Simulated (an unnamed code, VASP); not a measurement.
# Ge in VASP and in the unnamed code

```
Ge
1.0
     4.01228    0.00000    0.00000
    -2.00614    3.47474    0.00000
     0.00000    0.00000   20.09500
Ge
4
Direct
  0.16667 0.33333 0.39811
  0.50000 0.00000 0.43887
  0.50000 0.00000 0.56113
  0.83333 0.66667 0.60189
```

Alike in both runs: task single point; functional r2SCAN; k mesh 9 × 9 × 1; occupations fermi-dirac, width 0.02 eV; no spin polarisation.

|  | VASP | unnamed code |
| --- | --- | --- |
| version | VASP 6.6.1 | unnamed code |
| potentials or method | VASP PAW PBE potentials, release 64 (Ge_d) | PAW with the unnamed code's default frozen-core files, scalar-relativistic |
| plane-wave cutoff (eV) | 520 | 500 |
| valence electrons in the cell | 56 | 56 |

|  | VASP | unnamed code | unnamed code less VASP |
| --- | --- | --- | --- |
| rms of the force components (eV/Å) | 0.390 | 0.392 | +0.0023 |

VASP's potentials were made for PBE, not for r2SCAN. Atom by atom the forces differ by 0.004 eV/Å (rms over components).

Run times:

|  | VASP | unnamed code |
| --- | --- | --- |
| wall time | not given | 20 s |
| run on | 1 core | 1 thread |
| processor | Intel Xeon Platinum 8259CL (Skylake/Cascade Lake) | Intel Xeon Platinum 8488C (Sapphire Rapids) |
| launch command | `mpirun -np 1 vasp_std > vasp.out` | `dft run input.yaml --threads 1 --pin off --max-ram 3584MiB --backend cpu --events-out ev --progress --plain --runs-dir out` |

Each run was timed once on a shared host, so it is rough. A time includes anything else that the run computed. The unnamed code was a development build. These times show the scale of the cost.
